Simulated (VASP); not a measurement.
# Ca2Al2O in VASP: a series of runs

Ca2Al2O is run at these levels: PBE; tasks: single point, relaxation of cell and atoms.

All numbers are computed with VASP 6.6.1; they aren't measurements. Logs are shortened: lines on timing, memory, paths and dates and some standing lists are left out, and cuts for length are marked.

## 1. The cell of the first run

The typed cell holds 5 atoms: a = 4.433 Å, b = 4.433 Å, c = 6.553 Å, α = 90.00°, β = 90.00°, γ = 90.00°.

The cell was generated, and may not be a known phase.

## 2. Single point, PBE

Input file INCAR:

```
SYSTEM = Ca2Al2O
PREC = Accurate
ENCUT = 520
EDIFF = 1E-7
ISMEAR = 0
SIGMA = 0.1
LREAL = .False.
LASPH = .True.
NELM = 80
ALGO = Normal
ISIF = 2
LWAVE = .False.
LCHARG = .False.
GGA = PE
NBANDS = 24
```

Input file KPOINTS:

```
Automatic mesh
0
Gamma
  4 4 4
  0 0 0
```

Input file POSCAR:

```
Ca2Al2O
1.0
    4.4334126167      0.0000000000      0.0000000000
    0.0000000000      4.4334126167      0.0000000000
    0.0000000000      0.0000000000      6.5526522718
Ca Al O
2 2 1
Direct
    0.5000000000      0.0000000000      0.2748849769
    0.0000000000      0.5000000000      0.2748849769
    0.5000000000      0.0000000000      0.7749081777
    0.0000000000      0.5000000000      0.7749081777
    0.5000000000      0.5000000000      0.2748274109
```

Potentials or basis: VASP PAW PBE potentials, release 64 (Ca_sv, Al, O).

Started as:

```console
$ cat potpaw_PBE.64/Ca_sv/POTCAR potpaw_PBE.64/Al/POTCAR potpaw_PBE.64/O/POTCAR > POTCAR
$ mpirun -np 1 vasp_std > vasp.out
```

OUTCAR:

```text
SYSTEM = Ca2Al2O
   PREC = Accurate
   ENCUT = 520
   EDIFF = 1E-7
   ISMEAR = 0
   LREAL = .False.
   LASPH = .True.
   NELM = 80
   ISIF = 2
   GGA = PE

 ion  position               nearest neighbor table
   1  0.500  0.000  0.275-   5 2.22   5 2.22   2 3.13   2 3.13   2 3.13   2 3.13
   2  0.000  0.500  0.275-   5 2.22   5 2.22   1 3.13   1 3.13   1 3.13   1 3.13
   3  0.500  0.000  0.775-   4 3.13   4 3.13   4 3.13   4 3.13
   4  0.000  0.500  0.775-   3 3.13   3 3.13   3 3.13   3 3.13
   5  0.500  0.500  0.275-   1 2.22   2 2.22   1 2.22   2 2.22

  LATTYP: Found a simple tetragonal cell.
 ALAT       =     4.4334126167
 C/A-ratio  =     1.4780154338

  Lattice vectors:

 A1 = (   4.4334126167,   0.0000000000,   0.0000000000)
 A2 = (   0.0000000000,   4.4334126167,   0.0000000000)
 A3 = (   0.0000000000,   0.0000000000,   6.5526522718)

Analysis of symmetry for initial positions (statically):
=====================================================================
 Subroutine PRICEL returns:
 Original cell was already a primitive cell.

 Routine SETGRP: Setting up the symmetry group for a
 simple tetragonal supercell.

 Subroutine GETGRP returns: Found  8 space group operations
 (whereof  8 operations were pure point group operations)
 out of a pool of 16 trial point group operations.

The static configuration has the point symmetry C_4v.

Analysis of symmetry for dynamics (positions and initial velocities):
=====================================================================
 Subroutine PRICEL returns:
 Original cell was already a primitive cell.

 Routine SETGRP: Setting up the symmetry group for a
 simple tetragonal supercell.

 Subroutine GETGRP returns: Found  8 space group operations
 (whereof  8 operations were pure point group operations)
 out of a pool of 16 trial point group operations.

The dynamic configuration has the point symmetry C_4v.

 Subroutine INISYM returns: Found  8 space group operations
 (whereof  8 operations are pure point group operations),
 and found     1 'primitive' translations

----------------------------------------------------------------------------------------

                                     Primitive cell

  volume of cell :     128.7933

  direct lattice vectors                    reciprocal lattice vectors
     4.433412617  0.000000000  0.000000000     0.225559876  0.000000000  0.000000000
     0.000000000  4.433412617  0.000000000     0.000000000  0.225559876  0.000000000
     0.000000000  0.000000000  6.552652272     0.000000000  0.000000000  0.152609960

  length of vectors
     4.433412617  4.433412617  6.552652272     0.225559876  0.225559876  0.152609960

  position of ions in fractional coordinates (direct lattice)
     0.500000000  0.000000000  0.274884977
     0.000000000  0.500000000  0.274884977
     0.500000000  0.000000000  0.774908178
     0.000000000  0.500000000  0.774908178
     0.500000000  0.500000000  0.274827411

  ion indices of the primitive-cell ions
   primitive index   ion index
                 1           1
                 2           2
                 3           3
                 4           4
                 5           5

----------------------------------------------------------------------------------------

 KPOINTS: Automatic mesh

Automatic generation of k-mesh.
 Grid dimensions read from file:
 generate k-points for:    4    4    4

 Generating k-lattice:

  Cartesian coordinates                     Fractional coordinates (reciprocal lattice)
     0.056389969  0.000000000  0.000000000     0.250000000  0.000000000  0.000000000
     0.000000000  0.056389969  0.000000000     0.000000000  0.250000000  0.000000000
     0.000000000  0.000000000  0.038152490     0.000000000  0.000000000  0.250000000

  Length of vectors
     0.056389969  0.056389969  0.038152490

  Shift w.r.t. Gamma in fractional coordinates (k-lattice)
     0.000000000  0.000000000  0.000000000

 Subroutine IBZKPT returns following result:
 ===========================================

 Found     18 irreducible k-points:

 Following reciprocal coordinates:
            Coordinates               Weight
  0.000000  0.000000  0.000000      1.000000
  0.250000  0.000000  0.000000      4.000000
  0.500000  0.000000  0.000000      2.000000
  0.250000  0.250000  0.000000      4.000000
  0.500000  0.250000  0.000000      4.000000
  0.500000  0.500000  0.000000      1.000000
[... 10 lines left out ...]
  0.500000  0.250000  0.500000      4.000000
  0.500000  0.500000  0.500000      1.000000
   k-points           NKPTS =     18   k-points in BZ     NKDIM =     18   number of bands    NBANDS=     24
   number of dos      NEDOS =    301   number of ions     NIONS =      5
   total plane-waves  NPLWV =  64800
   dimension x,y,z NGX =    36 NGY =   36 NGZ =   50
   dimension x,y,z NGXF=    72 NGYF=   72 NGZF=  100
   ions per type =               2   2   1
   NGX,Y,Z   is equivalent  to a cutoff of  13.50, 13.50, 12.69 a.u.
   NGXF,Y,Z  is equivalent  to a cutoff of  27.00, 27.00, 25.37 a.u.
 SYSTEM =  Ca2Al2O
   PREC   = accura    normal or accurate (medium, high low for compatibility)
   ISTART =      0    job   : 0-new  1-cont  2-samecut
   ICHARG =      2    charge: 1-file 2-atom 10-const
   ISPIN  =      1    spin polarized calculation?
   LNONCOLLINEAR =      F non collinear calculations
   LSORBIT =      F    spin-orbit coupling
   LASPH  =      T    aspherical Exc in radial PAW
   ENCUT  =  520.0 eV  38.22 Ry    6.18 a.u.   8.24  8.24 12.18*2*pi/ulx,y,z
   NELM   =     80;   NELMIN=  2; NELMDL= -5     # of ELM steps
   EDIFF  = 0.1E-06   stopping-criterion for ELM
   LREAL  =      F    real-space projection
   EDIFFG = 0.1E-05   stopping-criterion for IOM
   NSW    =      0    number of steps for IOM
   IBRION =     -1    ionic relax: 0-MD 1-quasi-New 2-CG
   NFREE  =      0    steps in history (QN), initial steepest desc. (CG)
   ISIF   =      2    stress and relaxation
   ISYM   =      2    0-nonsym 1-usesym 2-fastsym
   POTIM  = 0.5000    time-step for ionic-motion
   TEBEG  =    0.0;   TEEND  =   0.0 temperature during run
   PSTRESS=    0.0 pullay stress
   NELECT =      32.0000    total number of electrons
   NUPDOWN=      -1.0000    fix difference up-down
   EMIN   =  10.00;   EMAX   =-10.00  energy-range for DOS
   EFERMI =   0.00;   METHOD = LEGACY
   ISMEAR =     0;   SIGMA  =   0.10  broadening in eV -4-tet -1-fermi 0-gaus
   EFERMI_NEDOS =   21; number of points for ismear=-14 and -15
   IALGO  =     38    algorithm
   IMIX   =      4    mixing-type and parameters
     AMIX     =   0.40;   BMIX     =  1.00
     AMIX_MAG =   1.60;   BMIX_MAG =  1.00
  volume/ion in A,a.u.               =      25.76       173.83
  Fermi-wavevector in a.u.,A,eV,Ry     =   1.029186  1.944879 14.411602  1.059223
  Thomas-Fermi vector in A             =   2.163220
   LORBIT       =      0    0 simple, 1 ext, 2 COOP (PROOUT), +10 PAW based schemes
   GGA     = PE    functional components
   LHFCALC =     F    Hartree Fock is set to
   AEXX    =    0.0000 exact exchange contribution
   IVDW    =     0    specifies the selected vdW correction
   LEPSILON=     F    determine dielectric tensor
   LRPA    =     F    only Hartree local field effects (RPA)
 non-spin polarized calculation
 Gauss-broadening in eV      SIGMA  =   0.10
  energy-cutoff  :      520.00
  volume of cell :      128.79
 maximum number of plane-waves:      3504
 NGX is ok and might be reduce to    36

 number of electron      32.0000000 magnetization

 Free energy of the ion-electron system (eV)
  ---------------------------------------------------
  ext. energy  EPLUGINS =         0.00000000
  ---------------------------------------------------
  free energy    TOTEN  =       -19.05321396 eV

  energy without entropy =      -19.04208763  energy(sigma->0) =      -19.04765079

 E-fermi :   2.8641     XC(G=0):  -8.4886

 val. band max:        2.8287305585   @ k =   0.5000   0.2500   0.5000
 cond. band min:       2.9683410963   @ k =   0.2500   0.2500   0.0000
 fundamental gap:      0.1396105378
 Fermi energy:         2.8640753543

 k-point     1 :       0.0000    0.0000    0.0000
  band No.  band energies     occupation
      1     -38.0588      2.00000
      2     -37.9074      2.00000
      3     -19.3947      2.00000
      4     -19.3947      2.00000
      5     -19.1336      2.00000
      6     -18.9868      2.00000
[... 16 lines left out ...]
     23       6.4945      0.00000
     24       6.7166      0.00000

 k-point     2 :       0.2500    0.0000    0.0000
  band No.  band energies     occupation
      1     -38.0359      2.00000
      2     -37.9289      2.00000
      3     -19.3825      2.00000
      4     -19.3300      2.00000
      5     -19.1108      2.00000
      6     -19.0070      2.00000
[... 16 lines left out ...]
     23       6.5927      0.00000
     24       7.3455      0.00000

 k-point     3 :       0.5000    0.0000    0.0000
  band No.  band energies     occupation
      1     -37.9828      2.00000
      2     -37.9806      2.00000
      3     -19.2983      2.00000
      4     -19.2616      2.00000
      5     -19.2367      2.00000
      6     -19.0587      2.00000
[... 16 lines left out ...]
     23       6.2399      0.00000
     24       6.3963      0.00000
[... 352 lines left out ...]
 k-point    17 :       0.5000    0.2500    0.5000
  band No.  band energies     occupation
      1     -37.9811      2.00000
      2     -37.9800      2.00000
      3     -19.6698      2.00000
      4     -19.4799      2.00000
      5     -19.0569      2.00000
      6     -19.0557      2.00000
[... 16 lines left out ...]
     23       7.3080      0.00000
     24       7.3182      0.00000

 k-point    18 :       0.5000    0.5000    0.5000
  band No.  band energies     occupation
      1     -37.9794      2.00000
      2     -37.9794      2.00000
      3     -19.8903      2.00000
      4     -19.5757      2.00000
      5     -19.0546      2.00000
      6     -19.0546      2.00000
[... 16 lines left out ...]
     23       6.4906      0.00000
     24       7.6297      0.00000

------------------------ aborting loop because EDIFF is reached ----------------------------------------

  FORCE on cell =-STRESS in cart. coord.  units (eV):
  Direction    XX          YY          ZZ          XY          YZ          ZX
  --------------------------------------------------------------------------------------
  -------------------------------------------------------------------------------------
  Total        0.2016085      0.2016085      0.0195171      0.0000000      0.0000000      0.0000000
  in kB        2.5079915      2.5079915      0.2427915      0.0000000      0.0000000      0.0000000
  external PRESSURE =       1.7529248 kB  Pullay stress =       0.0000000 kB

 VOLUME and BASIS-vectors are now :
 -----------------------------------------------------------------------------
  energy-cutoff  :      520.00
  volume of cell :      128.79
      direct lattice vectors                 reciprocal lattice vectors
     4.433412617  0.000000000  0.000000000     0.225559876  0.000000000  0.000000000
     0.000000000  4.433412617  0.000000000     0.000000000  0.225559876  0.000000000
     0.000000000  0.000000000  6.552652272     0.000000000  0.000000000  0.152609960

 POSITION                                       TOTAL-FORCE (eV/Angst)
 -----------------------------------------------------------------------------------
      2.21671      0.00000      1.80123         0.000000     -0.000000      0.000196
      0.00000      2.21671      1.80123        -0.000000      0.000000      0.000196
      2.21671      0.00000      5.07770         0.000000      0.000000     -0.000442
      0.00000      2.21671      5.07770         0.000000      0.000000     -0.000442
      2.21671      2.21671      1.80085         0.000000     -0.000000      0.000492
 -----------------------------------------------------------------------------------
    total drift:                                0.000000      0.000000      0.000024

  FREE ENERGIE OF THE ION-ELECTRON SYSTEM (eV)
  ---------------------------------------------------
  free  energy   TOTEN  =       -19.0532139565 eV

  energy  without entropy=      -19.0420876265  energy(sigma->0) =      -19.04765079
```

Run time: 28 s. Hardware: 1 thread of Intel Xeon 6975P-C (Granite Rapids), shared host; peak memory 0.26 GiB.

What came out:

* Free energy: -19.0532 eV
* Pressure: 0.2 GPa
* Band gap on the k mesh: zero (bands 16 and 17 overlap by 0.51 eV)

Levels at points of the mesh, in eV from the Fermi level:
```tsv
k point	band 13	band 14	band 15	band 16	band 17	band 18	band 19	band 20
(0.00, 0.00, 0.00)	-2.58	-1.22	-0.63	-0.62	0.55	0.55	1.59	2.21
(0.50, 0.00, 0.00)	-3.25	-2.85	-0.33	0.21	0.96	1.96	2.31	2.61
(0.50, 0.50, 0.00)	-3.54	-3.44	-2.00	-1.71	0.52	1.13	1.13	2.15
(0.00, 0.00, 0.50)	-2.57	-2.57	-0.23	-0.06	0.20	0.20	1.60	2.03
(0.50, 0.00, 0.50)	-2.84	-2.70	-1.22	-0.51	1.26	1.84	1.93	2.26
(0.50, 0.50, 0.50)	-3.49	-3.49	-2.10	-1.18	0.11	0.11	0.80	2.11
```

(Continued in part 2 of 2.)

The gap in the log of VASP goes by the Fermi energy; the results here count the filled bands.